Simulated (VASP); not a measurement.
# Au (Fm-3m) in VASP: a series of runs

Au is run at these levels: r2SCAN; tasks: single point.

Everything below comes from runs of VASP 6.6.1. Logs are shortened: lines on timing, memory, paths and dates and some standing lists are left out, and cuts for length are marked.

### 1 The cell of the first run

It takes space group Fm-3m (No. 225, cubic). The conventional cell has a = 4.144 Å, b = 4.144 Å, c = 4.144 Å, α = 90.00°, β = 90.00°, γ = 90.00°. Au (site symmetry m-3m) has 12 Au at 2.93 Å within 3.9 Å.

### 2 Single point, r2SCAN

File POSCAR:

```
Au
1.0
    0.0000000000      2.0722194591      2.0722194591
    2.0722194591      0.0000000000      2.0722194591
    2.0722194591      2.0722194591      0.0000000000
Au
1
Direct
    0.0000000000      0.0000000000      0.0000000000
```

File INCAR.step1:

```
PREC     = Accurate       # precision mode
ENCUT    = 550            # plane-wave cutoff, eV
ISMEAR   = -1             # smearing method
SIGMA    = 0.1            # smearing width, eV
LREAL    = False          # projectors in reciprocal space
LASPH    = True           # aspherical terms in the spheres
NELM     = 120            # most SCF steps
NBANDS   = 12             # bands
GGA      = PE             # functional
ALGO     = Normal         # electronic algorithm
EDIFF    = 1E-5           # SCF threshold, eV
LWAVE    = True           # write WAVECAR
LCHARG   = False          # write CHGCAR
GGA_COMPAT= False
```

File INCAR.step2:

```
PREC     = Accurate       # precision mode
ENCUT    = 550            # plane-wave cutoff, eV
EDIFF    = 1E-6           # SCF threshold, eV
ISMEAR   = -1             # smearing method
SIGMA    = 0.1            # smearing width, eV
LREAL    = False          # projectors in reciprocal space
LASPH    = True           # aspherical terms in the spheres
NELM     = 120            # most SCF steps
ALGO     = Normal         # electronic algorithm
ISIF     = 2              # what is computed and relaxed
LWAVE    = False          # write WAVECAR
LCHARG   = False          # write CHGCAR
METAGGA  = R2SCAN         # meta-GGA
LMIXTAU  = True         
NBANDS   = 12             # bands
ISTART   = 1            
GGA_COMPAT= False
```

File KPOINTS:

```
Automatic mesh
0
Gamma
  17 17 17
```

Potentials or basis: VASP PAW PBE potentials, release 64 (Au).

The run is started by

```
> cat potpaw_PBE.64/Au/POTCAR > POTCAR
> cp INCAR.step1 INCAR
> mpirun -np 1 vasp_std > vasp.out
> cp INCAR.step2 INCAR
> mpirun -np 1 vasp_std > vasp.out
```

OUTCAR:

```text
PREC = Accurate
   ENCUT = 550
   EDIFF = 1E-6
   ISMEAR = -1
   LREAL = False
   LASPH = True
   NELM = 120
   ISIF = 2
   METAGGA = R2SCAN
   ISTART = 1

 ion  position               nearest neighbor table
   1  0.000  0.000  0.000-

  LATTYP: Found a face centered cubic cell.
 ALAT       =     4.1444389182

  Lattice vectors:

 A1 = (   0.0000000000,   2.0722194591,   2.0722194591)
 A2 = (   2.0722194591,   0.0000000000,   2.0722194591)
 A3 = (   2.0722194591,   2.0722194591,   0.0000000000)

Analysis of symmetry for initial positions (statically):
=====================================================================
 Subroutine PRICEL returns:
 Original cell was already a primitive cell.

 Routine SETGRP: Setting up the symmetry group for a
 face centered cubic supercell.

 Subroutine GETGRP returns: Found 48 space group operations
 (whereof 48 operations were pure point group operations)
 out of a pool of 48 trial point group operations.

The static configuration has the point symmetry O_h .

Analysis of symmetry for dynamics (positions and initial velocities):
=====================================================================
 Subroutine PRICEL returns:
 Original cell was already a primitive cell.

 Routine SETGRP: Setting up the symmetry group for a
 face centered cubic supercell.

 Subroutine GETGRP returns: Found 48 space group operations
 (whereof 48 operations were pure point group operations)
 out of a pool of 48 trial point group operations.

The dynamic configuration has the point symmetry O_h .

 Subroutine INISYM returns: Found 48 space group operations
 (whereof 48 operations are pure point group operations),
 and found     1 'primitive' translations

----------------------------------------------------------------------------------------

                                     Primitive cell

  volume of cell :      17.7966

  direct lattice vectors                    reciprocal lattice vectors
     0.000000000  2.072219459  2.072219459    -0.241287185  0.241287185  0.241287185
     2.072219459  0.000000000  2.072219459     0.241287185 -0.241287185  0.241287185
     2.072219459  2.072219459  0.000000000     0.241287185  0.241287185 -0.241287185

  length of vectors
     2.930560863  2.930560863  2.930560863     0.417921664  0.417921664  0.417921664

  position of ions in fractional coordinates (direct lattice)
     0.000000000  0.000000000  0.000000000

  ion indices of the primitive-cell ions
   primitive index   ion index
                 1           1

----------------------------------------------------------------------------------------

 KPOINTS: Automatic mesh

Automatic generation of k-mesh.
 Grid dimensions read from file:
 generate k-points for:   17   17   17

 Generating k-lattice:

  Cartesian coordinates                     Fractional coordinates (reciprocal lattice)
    -0.014193364  0.014193364  0.014193364     0.058823529  0.000000000  0.000000000
     0.014193364 -0.014193364  0.014193364     0.000000000  0.058823529  0.000000000
     0.014193364  0.014193364 -0.014193364     0.000000000  0.000000000  0.058823529

  Length of vectors
     0.024583627  0.024583627  0.024583627

  Shift w.r.t. Gamma in fractional coordinates (k-lattice)
     0.000000000  0.000000000  0.000000000

 Subroutine IBZKPT returns following result:
 ===========================================

 Found    165 irreducible k-points:

 Following reciprocal coordinates:
            Coordinates               Weight
  0.000000  0.000000  0.000000      1.000000
  0.058824  0.000000  0.000000      8.000000
  0.117647  0.000000  0.000000      8.000000
  0.176471  0.000000  0.000000      8.000000
  0.235294  0.000000  0.000000      8.000000
  0.294118  0.000000  0.000000      8.000000
[... 16 lines left out ...]
 -0.176471  0.058824  0.000000     24.000000
 -0.117647  0.058824  0.000000     24.000000
 [... further k-points ...]
   k-points           NKPTS =    165   k-points in BZ     NKDIM =    165   number of bands    NBANDS=     12
   number of dos      NEDOS =    301   number of ions     NIONS =      1
   total plane-waves  NPLWV =  13824
   dimension x,y,z NGX =    24 NGY =   24 NGZ =   24
   dimension x,y,z NGXF=    48 NGYF=   48 NGZF=   48
   ions per type =               1
   NGX,Y,Z   is equivalent  to a cutoff of  13.61, 13.61, 13.61 a.u.
   NGXF,Y,Z  is equivalent  to a cutoff of  27.23, 27.23, 27.23 a.u.
 SYSTEM =  unknown system
   PREC   = accura    normal or accurate (medium, high low for compatibility)
   ISTART =      1    job   : 0-new  1-cont  2-samecut
   ICHARG =      0    charge: 1-file 2-atom 10-const
   ISPIN  =      1    spin polarized calculation?
   LNONCOLLINEAR =      F non collinear calculations
   LSORBIT =      F    spin-orbit coupling
   LASPH  =      T    aspherical Exc in radial PAW
   ENCUT  =  550.0 eV  40.42 Ry    6.36 a.u.   5.60  5.60  5.60*2*pi/ulx,y,z
   NELM   =    120;   NELMIN=  2; NELMDL=  0     # of ELM steps
   EDIFF  = 0.1E-05   stopping-criterion for ELM
   LREAL  =      F    real-space projection
   EDIFFG = 0.1E-04   stopping-criterion for IOM
   NSW    =      0    number of steps for IOM
   IBRION =     -1    ionic relax: 0-MD 1-quasi-New 2-CG
   NFREE  =      0    steps in history (QN), initial steepest desc. (CG)
   ISIF   =      2    stress and relaxation
   ISYM   =      2    0-nonsym 1-usesym 2-fastsym
   POTIM  = 0.5000    time-step for ionic-motion
   TEBEG  =    0.0;   TEEND  =   0.0 temperature during run
   PSTRESS=    0.0 pullay stress
   NELECT =      11.0000    total number of electrons
   NUPDOWN=      -1.0000    fix difference up-down
   EMIN   =  10.00;   EMAX   =-10.00  energy-range for DOS
   EFERMI =   0.00;   METHOD = LEGACY
   ISMEAR =    -1;   SIGMA  =   0.10  broadening in eV -4-tet -1-fermi 0-gaus
   EFERMI_NEDOS =   21; number of points for ismear=-14 and -15
   IALGO  =     38    algorithm
   IMIX   =      4    mixing-type and parameters
     AMIX     =   0.40;   BMIX     =  1.00
     AMIX_MAG =   1.60;   BMIX_MAG =  1.00
  volume/ion in A,a.u.               =      17.80       120.10
  Fermi-wavevector in a.u.,A,eV,Ry     =   1.394526  2.635272 26.459291  1.944703
  Thomas-Fermi vector in A             =   2.518067
   LORBIT       =      0    0 simple, 1 ext, 2 COOP (PROOUT), +10 PAW based schemes
   METAGGA = R2SCAN    functional components
   LHFCALC =     F    Hartree Fock is set to
   AEXX    =    0.0000 exact exchange contribution
   IVDW    =     0    specifies the selected vdW correction
   LEPSILON=     F    determine dielectric tensor
   LRPA    =     F    only Hartree local field effects (RPA)
 non-spin polarized calculation
  energy-cutoff  :      550.00
  volume of cell :       17.80
 maximum number of plane-waves:       534
   NGX = 11   NGY = 11   NGZ = 11

 number of electron      11.0000002 magnetization

 Free energy of the ion-electron system (eV)
  ---------------------------------------------------
  ext. energy  EPLUGINS =         0.00000000
  ---------------------------------------------------
  free energy    TOTEN  =       -50.59733868 eV

  energy without entropy =      -50.58749619  energy(sigma->0) =      -50.59241743

 E-fermi :   8.7111     XC(G=0): -13.3237

 val. band max:        8.7066616052   @ k =  -0.2941   0.2353   0.0000
 cond. band min:       8.7378879606   @ k =  -0.2353   0.2941   0.0588
 fundamental gap:      0.0312263554
 Fermi energy:         8.7111116423

 k-point     1 :       0.0000    0.0000    0.0000
  band No.  band energies     occupation
      1      -1.0018      2.00000
      2       3.9045      2.00000
      3       3.9045      2.00000
      4       3.9045      2.00000
      5       5.3225      2.00000
      6       5.3225      2.00000
      7      23.9898      0.00000
      8      27.8158      0.00000
      9      27.8158      0.00000
     10      27.8158      0.00000
     11      32.9436      0.00000
     12      36.9458      0.00000

 k-point     2 :       0.0588    0.0000    0.0000
  band No.  band energies     occupation
      1      -0.8812      2.00000
      2       3.8682      2.00000
      3       3.9449      2.00000
      4       3.9449      2.00000
      5       5.3052      2.00000
      6       5.3052      2.00000
      7      24.1180      0.00000
      8      27.0061      0.00000
      9      27.9443      0.00000
     10      27.9443      0.00000
     11      33.5349      0.00000
     12      35.6442      0.00000

 k-point     3 :       0.1176    0.0000    0.0000
  band No.  band energies     occupation
      1      -0.5305      2.00000
      2       3.7799      2.00000
      3       4.0478      2.00000
      4       4.0478      2.00000
      5       5.2733      2.00000
      6       5.2733      2.00000
      7      24.3097      0.00000
      8      25.4228      0.00000
      9      28.2970      0.00000
     10      28.2970      0.00000
     11      32.7662      0.00000
     12      34.9107      0.00000
[... 286 lines left out ...]
 k-point    23 :      -0.1765    0.0588    0.0000
  band No.  band energies     occupation
      1       0.3144      2.00000
      2       3.6224      2.00000
      3       4.2134      2.00000
      4       4.2280      2.00000
      5       5.1227      2.00000
      6       5.5336      2.00000
      7      22.2376      0.00000
      8      25.0056      0.00000
      9      27.6347      0.00000
     10      30.0620      0.00000
     11      30.2408      0.00000
     12      33.1098      0.00000

 k-point    24 :      -0.1176    0.0588    0.0000
  band No.  band energies     occupation
      1      -0.2659      2.00000
      2       3.6883      2.00000
      3       4.1201      2.00000
      4       4.1477      2.00000
      5       5.1304      2.00000
      6       5.3951      2.00000
      7      24.2034      0.00000
      8      24.9605      0.00000
      9      27.4928      0.00000
     10      29.1979      0.00000
     11      31.5909      0.00000
     12      34.5572      0.00000

 [... further k-points ...]
[... 5 lines left out ...]
  --------------------------------------------------------------------------------------
  -------------------------------------------------------------------------------------
  Total       -0.2140277     -0.2140277     -0.2140277      0.0000000      0.0000000      0.0000000
  in kB      -19.2682951    -19.2682951    -19.2682951      0.0000000      0.0000000      0.0000000
  external PRESSURE =     -19.2682951 kB  Pullay stress =       0.0000000 kB

 VOLUME and BASIS-vectors are now :
 -----------------------------------------------------------------------------
  energy-cutoff  :      550.00
  volume of cell :       17.80
      direct lattice vectors                 reciprocal lattice vectors
     0.000000000  2.072219459  2.072219459    -0.241287185  0.241287185  0.241287185
     2.072219459  0.000000000  2.072219459     0.241287185 -0.241287185  0.241287185
     2.072219459  2.072219459  0.000000000     0.241287185  0.241287185 -0.241287185

 POSITION                                       TOTAL-FORCE (eV/Angst)
 -----------------------------------------------------------------------------------
      0.00000      0.00000      0.00000         0.000000      0.000000      0.000000
 -----------------------------------------------------------------------------------
    total drift:                               -0.000000      0.000000      0.000000

  FREE ENERGIE OF THE ION-ELECTRON SYSTEM (eV)
  ---------------------------------------------------
  free  energy   TOTEN  =       -50.5973386770 eV

  energy  without entropy=      -50.5874961898  energy(sigma->0) =      -50.59241743
```

Wall time 3.1 min (1 thread of Intel Xeon (Emerald Rapids), shared host); peak memory 0.17 GiB.

What came out:

```
Free energy            : -50.5973 eV
Pressure               : -1.9 GPa
Band gap on the k mesh : zero (an odd number of electrons rules out a gap without spin polarisation)
```

Caveat: the PAW data sets were made with another functional, which shifts forces and pressure a little; spin-orbit coupling is left out, which moves the levels of the heavy elements.

### 3 Single point, r2SCAN

This run uses another cell than the first one, of 17.27 Å³/atom.

File POSCAR:

```
Au
1.0
    0.0000000000      2.0515989920      2.0515989920
    2.0515989920      0.0000000000      2.0515989920
    2.0515989920      2.0515989920      0.0000000000
Au
1
Direct
    0.0000000000      0.0000000000      0.0000000000
```

File INCAR.step1:

```
SYSTEM = Au
ALGO = Normal ; EDIFF = 1E-5
ENCUT = 550 ; GGA = PE
GGA_COMPAT = .False. ; ISMEAR = -1
LASPH = .True. ; LCHARG = .False.
LREAL = .False. ; LWAVE = .True.
NBANDS = 12 ; NELM = 120
PREC = Accurate ; SIGMA = 0.1
```

File INCAR.step2:

```
SYSTEM = Au
ALGO = Normal ; EDIFF = 1E-6
ENCUT = 550 ; GGA_COMPAT = .False.
ISIF = 2 ; ISMEAR = -1
ISTART = 1 ; LASPH = .True.
LCHARG = .False. ; LMIXTAU = .True.
LREAL = .False. ; LWAVE = .False.
METAGGA = R2SCAN ; NBANDS = 12
NELM = 120 ; PREC = Accurate
SIGMA = 0.1
```

File KPOINTS:

```
k-points
0
Gamma
  17 17 17
  0 0 0
```

Potentials or basis: VASP PAW PBE potentials, release 64 (Au).

The run is started by

```
> cat potpaw_PBE.64/Au/POTCAR > POTCAR
> cp INCAR.step1 INCAR
> mpirun -np 1 vasp_std > vasp.out
> cp INCAR.step2 INCAR
> mpirun -np 1 vasp_std > vasp.out
```

Wall time 99 s (1 thread of Intel Xeon (Emerald Rapids), shared host); peak memory 0.17 GiB.

Results (log left out):

| Property | Result |
| --- | --- |
| Free energy | -50.5960 eV |
| Pressure | 2.8 GPa |
| Band gap on the k mesh | zero (an odd number of electrons rules out a gap without spin polarisation) |

Levels at points of the mesh, in eV from the Fermi level:
```tsv
k point	band 4	band 5	band 6	band 7	band 8	band 9
(0.00, 0.00, 0.00)	-4.98	-3.48	-3.48	15.24	19.25	19.25
```

Caveat: the PAW data sets were made with another functional, which shifts forces and pressure a little; spin-orbit coupling is left out, which moves the levels of the heavy elements.

The gap in the log of VASP goes by the Fermi energy; the results here count the filled bands.